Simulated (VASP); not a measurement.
# HoGeF4 (Cmmm) in VASP: further runs, part 2 of 2

VASP 6.6.1. The steps go on from the part before.

## 4. Relaxation of cell and atoms, PBE

This run uses another cell than the first one, of 15.26 Å³/atom.

INCAR

```
PREC = Accurate ; ENCUT = 600
EDIFF = 1E-7 ; ISMEAR = 0
SIGMA = 0.1 ; LREAL = F
LASPH = T ; NELM = 200
ALGO = Normal ; ISIF = 3
LWAVE = F ; LCHARG = F
GGA = PE ; IBRION = 2
NSW = 90 ; EDIFFG = -0.04
GGA_COMPAT = F ; NELMIN = 4
LMAXMIX = 6
```

KPOINTS

```
regular mesh
0
Gamma
  4 4 6
```

POSCAR

```
HoGeF4
1.0
    3.6360725900     -3.6830497100      0.0000000000
    3.6360725900      3.6830497100      0.0000000000
    0.0000000000      0.0000000000      3.4179996500
Ho Ge F
1 1 4
Direct
    0.5000000000      0.5000000000      0.5000000000
    0.0000000000      0.0000000000      0.0000000000
    0.1984087400      0.1984087400      0.5000000000
    0.8015912600      0.8015912600      0.5000000000
    0.6976393000      0.3023607000      0.0000000000
    0.3023607000      0.6976393000      0.0000000000
```

Run with:

```
$ cat potpaw_PBE.64/Ho_3/POTCAR potpaw_PBE.64/Ge_d/POTCAR potpaw_PBE.64/F/POTCAR > POTCAR
$ mpirun -np 1 vasp_std > vasp.out
```

Run time: 47 min. Hardware: 1 thread of Intel Xeon 6975P-C (Granite Rapids), shared host; peak memory 0.3 GiB.

It converged, with:

```
Free energy                           : -33.1376 eV
Relaxed volume                        : 19.89 Å³/atom
Relaxed cell                          : a = 5.892 Å, b = 5.892 Å, c = 3.486 Å, α = 90.00°, β = 90.00°, γ = 99.51°
Space group after relaxing (to 0.1 Å) : Cmmm (No. 65)
Energy gained by relaxing             : 199.5 meV/atom
Ionic steps                           : 34
Pressure after relaxing               : 0.0 GPa
Largest force after relaxing          : 0.022 eV/Å
Band gap on the k mesh                : zero (an odd number of electrons rules out a gap without spin polarisation)
```

Forces on the atoms (eV/Å):
```
Ho   0.000  0.000  0.000
Ge   0.000  0.000  0.000
F   -0.022  0.000  0.000
F    0.022  0.000  0.000
F    0.000 -0.020  0.000
F    0.000  0.020  0.000
```

Stress tensor (GPa, compression positive):
```
 0.00  0.00  0.00
 0.00 -0.12  0.00
 0.00  0.00  0.17
```

The path:
```csv
step,energy change (eV),largest force (eV/Å),pressure (GPa),volume (Å³)
1,0.0000,0.8442,10.22,91.55
2,-0.5194,1.2167,-1.40,104.99
3,-0.5204,1.2301,-1.77,105.63
4,-0.6944,1.0065,-0.69,105.76
5,-0.7288,0.7760,0.21,105.82
6,-0.8523,0.2529,0.42,106.27
7,-0.8646,0.1237,0.69,106.46
8,-0.8647,0.1329,0.69,106.44
9,-0.8856,0.1202,-0.02,107.73
10,-0.8953,0.3763,-0.72,109.21
11,-0.9066,0.3898,-0.64,109.46
12,-0.9435,0.4272,-0.42,110.17
13,-1.0172,0.5404,-0.01,111.46
14,-1.0449,0.8247,0.88,113.55
15,-1.0623,0.6855,0.52,112.81
16,-1.1036,0.5416,0.63,113.84
17,-1.1319,0.4238,0.89,115.52
18,-1.1584,0.3557,0.51,116.58
19,-1.1865,0.1723,-0.32,119.22
20,-1.1866,0.1646,-0.36,119.34
21,-1.1889,0.0752,0.09,118.87
22,-1.1889,0.0750,0.12,118.84
23,-1.1896,0.0544,0.04,118.97
24,-1.1910,0.0172,-0.17,119.34
25,-1.1898,0.1424,-0.55,120.10
26,-1.1912,0.0434,-0.26,119.54
27,-1.1915,0.0430,-0.27,119.55
28,-1.1923,0.0418,-0.25,119.58
29,-1.1939,0.0434,-0.26,119.63
30,-1.1958,0.0635,-0.22,119.72
31,-1.1959,0.0812,-0.19,119.76
32,-1.1959,0.0746,-0.20,119.75
33,-1.1967,0.0336,-0.11,119.58
34,-1.1972,0.0223,0.02,119.36
```

Final structure:
```
CELL_PARAMETERS angstrom
3.80644 -4.49728 0.00000
3.80644 4.49728 0.00000
0.00000 0.00000 3.48615
ATOMIC_POSITIONS crystal
Ho 0.50000 0.50000 0.50000
Ge 0.00000 0.00000 0.00000
F 0.21390 0.21390 0.50000
F 0.78610 0.78610 0.50000
F 0.64637 0.35363 0.00000
F 0.35363 0.64637 0.00000
```

Levels at points of the mesh, in eV from the Fermi level:
```csv
k point,band 23,band 24,band 25,band 26,band 27,band 28
"(0.00, 0.00, 0.00)",-6.20,-6.04,-6.02,-0.10,0.69,1.59
"(0.50, 0.00, 0.00)",-6.25,-6.17,-5.13,-0.47,0.32,2.17
"(0.50, 0.50, 0.00)",-6.19,-6.11,-5.94,-0.27,0.48,2.25
"(0.00, 0.00, 0.50)",-6.48,-6.40,-4.78,0.08,0.49,2.31
"(0.50, 0.00, 0.50)",-6.43,-6.31,-4.80,0.35,0.61,2.27
"(0.50, 0.50, 0.50)",-6.39,-6.34,-4.85,0.20,0.29,2.10
```

Caveat: the volume moved by over 15 % at a fixed basis, so the end points are rough; spin-orbit coupling is left out, which moves the levels of the heavy elements; the 4f electrons are frozen in the core, so they carry no moment and show no levels; an odd number of electrons without spin polarisation forces a metal; a magnetic or distorted state may lie lower; the run has no spin polarisation. Spin polarisation is off, so any magnetic state and its effect on volume and gap are missing.

## 5. Single point, PBE

This run uses another cell than the first one, of 24.48 Å³/atom.

INCAR

```
  PREC = Accurate
  ENCUT = 600
  EDIFF = 1E-6
  ISMEAR = 0
  SIGMA = 0.1
  LREAL = F
  LASPH = T
  NELM = 200
  ALGO = Normal
  ISIF = 2
  LWAVE = F
  LCHARG = T
  GGA = PE
  LELF = T
  LVHAR = T
  NBANDS = 34
  GGA_COMPAT = F
  LMAXMIX = 6
```

KPOINTS

```
regular mesh
0
Gamma
  6 6 12
```

POSCAR

```
HoGeF4
1.0
    3.8094005960     -5.5902071753      0.0000000000
    3.8094005960      5.5902071753      0.0000000000
    0.0000000000      0.0000000000      3.4492805647
Ho Ge F
1 1 4
Direct
    0.5000000000      0.5000000000      0.5000000000
    0.0000000000      0.0000000000      0.0000000000
    0.2145267626      0.2145267626      0.5000000000
    0.7854732374      0.7854732374      0.5000000000
    0.6183996018      0.3816003982      0.0000000000
    0.3816003982      0.6183996018      0.0000000000
```

Potentials or basis: VASP PAW PBE potentials, release 64 (Ho_3, Ge_d, F), 4f in core.

Run with:

```
$ cat potpaw_PBE.64/Ho_3/POTCAR potpaw_PBE.64/Ge_d/POTCAR potpaw_PBE.64/F/POTCAR > POTCAR
$ mpirun -np 1 vasp_std > vasp.out
```

OUTCAR:

```text
PREC = Accurate
   ENCUT = 600
   EDIFF = 1E-6
   ISMEAR = 0
   LREAL = F
   LASPH = T
   NELM = 200
   ISIF = 2
   GGA = PE

 ion  position               nearest neighbor table
   1  0.500  0.500  0.500-   5 2.17   6 2.17   5 2.17   6 2.17   3 2.17   4 2.17
   2  0.000  0.000  0.000-   3 2.38   4 2.38   3 2.38   4 2.38
   3  0.215  0.215  0.500-   1 2.17   2 2.38   2 2.38
   4  0.785  0.785  0.500-   1 2.17   2 2.38   2 2.38
   5  0.618  0.382  0.000-   1 2.17   1 2.17
   6  0.382  0.618  0.000-   1 2.17   1 2.17

  LATTYP: Found a base centered orthorhombic cell.
 ALAT       =     7.6188011920
 B/A-ratio  =     1.4674768469
 C/A-ratio  =     0.4527327171

  Lattice vectors:

 A1 = (   3.8094005960,  -5.5902071753,   0.0000000000)
 A2 = (   3.8094005960,   5.5902071753,   0.0000000000)
 A3 = (   0.0000000000,   0.0000000000,   3.4492805647)

Analysis of symmetry for initial positions (statically):
=====================================================================
 Subroutine PRICEL returns:
 Original cell was already a primitive cell.

[... 180 lines left out ...]
 cond. band min:       0.9465728735   @ k =   0.3333  -0.0000   0.2500
 fundamental gap:      0.0156565760
 Fermi energy:         0.9350618148

 k-point     1 :       0.0000    0.0000    0.0000
  band No.  band energies     occupation
      1     -25.7558      2.00000
      2     -25.5470      2.00000
      3     -25.3572      2.00000
      4     -25.3400      2.00000
      5     -25.1443      2.00000
      6     -25.1351      2.00000
[... 877 lines left out ...]
     33       5.2960      0.00000
     34       6.4493      0.00000

 [... further k-points ...]

------------------------ aborting loop because EDIFF is reached ----------------------------------------

  FORCE on cell =-STRESS in cart. coord.  units (eV):
  Direction    XX          YY          ZZ          XY          YZ          ZX
  --------------------------------------------------------------------------------------
  -------------------------------------------------------------------------------------
  Total        0.4129664      0.2233822      0.6145631      0.0000000      0.0000000      0.0000000
  in kB        4.5038322      2.4362176      6.7024569      0.0000000      0.0000000      0.0000000
  external PRESSURE =       4.5475022 kB  Pullay stress =       0.0000000 kB

 VOLUME and BASIS-vectors are now :
 -----------------------------------------------------------------------------
  energy-cutoff  :      600.00
  volume of cell :      146.91
      direct lattice vectors                 reciprocal lattice vectors
     3.809400596 -5.590207175  0.000000000     0.131254245 -0.089442123  0.000000000
     3.809400596  5.590207175  0.000000000     0.131254245  0.089442123  0.000000000
     0.000000000  0.000000000  3.449280565     0.000000000  0.000000000  0.289915529

 POSITION                                       TOTAL-FORCE (eV/Angst)
 -----------------------------------------------------------------------------------
      3.80940      0.00000      1.72464         0.000000      0.000000     -0.000000
      0.00000      0.00000      0.00000         0.000000      0.000000     -0.000000
      1.63444      0.00000      1.72464        -0.123306      0.000000     -0.000000
      5.98436      0.00000      1.72464         0.123306      0.000000      0.000000
      3.80940     -1.32376      0.00000         0.000000     -0.160899      0.000000
      3.80940      1.32376      0.00000         0.000000      0.160899      0.000000
 -----------------------------------------------------------------------------------
    total drift:                                0.000000      0.000000     -0.000000

  FREE ENERGIE OF THE ION-ELECTRON SYSTEM (eV)
  ---------------------------------------------------
  free  energy   TOTEN  =       -33.3561034462 eV

  energy  without entropy=      -33.3456534594  energy(sigma->0) =      -33.35087845
```

Run time: 12 min. Hardware: 1 thread of Intel Xeon 6975P-C (Granite Rapids), shared host; peak memory 0.62 GiB.

Results:

```yaml
Free_energy: -33.3561 eV
Pressure: 0.5 GPa
Largest_force: 0.161 eV/Å
Band_gap_on_the_k_mesh: zero (an odd number of electrons rules out a gap without spin polarisation)
```

Forces in eV/Å, atoms in the order of the input:
```
Ho   0.000  0.000  0.000
Ge   0.000  0.000  0.000
F   -0.123  0.000  0.000
F    0.123  0.000  0.000
F    0.000 -0.161  0.000
F    0.000  0.161  0.000
```

Stress tensor (GPa, compression positive):
```
0.45 0.00 0.00
0.00 0.24 0.00
0.00 0.00 0.67
```

Caveat: spin-orbit coupling is left out, which moves the levels of the heavy elements; the 4f electrons are frozen in the core, so they carry no moment and show no levels; an odd number of electrons without spin polarisation forces a metal; a magnetic or distorted state may lie lower; the run has no spin polarisation.

## 6. Overview

| task | cell | k mesh | gap on the mesh (eV) | pressure (GPa) | largest force (eV/Å) |
| --- | --- | --- | --- | --- | --- |
| single point | a = 6.602, b = 6.602, c = 3.445 Å, angles 90.0, 90.0, 109.4°, 6 atoms, atomic positions A | 4 × 4 × 6 | none | 0.6 | 0.19 |
| single point | a = 5.176, b = 5.176, c = 3.418 Å, angles 90.0, 90.0, 90.7°, 6 atoms, atomic positions B | 4 × 4 × 6 | none | 10.2 | 0.84 |
| relaxation of cell and atoms | relaxed from a = 5.176, b = 5.176, c = 3.418 Å, angles 90.0, 90.0, 90.7°, 6 atoms, atomic positions B | 4 × 4 × 6 | none | 0.0 | 0.02 |
| single point | a = 6.765, b = 6.765, c = 3.449 Å, angles 90.0, 90.0, 111.5°, 6 atoms, atomic positions C | 6 × 6 × 12 | none | 0.5 | 0.16 |

Alike in all rows: level PBE; potentials or basis VASP PAW PBE potentials, release 64 (Ho_3, Ge_d, F), 4f in core; no spin polarisation; cutoff (eV) 600; smearing gaussian 0.1 eV.

Caveats: spin-orbit coupling is left out, which moves the levels of the heavy elements; the 4f electrons are frozen in the core, so they carry no moment and show no levels; an odd number of electrons without spin polarisation forces a metal; a magnetic or distorted state may lie lower; the run has no spin polarisation; the stress differs along the axes, from 5 to 15 GPa (at least some runs); the volume moved by over 15 % at a fixed basis, so the end points are rough (at least some runs).

Absolute energies hang on the potentials; compare differences alone.

The gap in the log of VASP goes by the Fermi energy; the results here count the filled bands.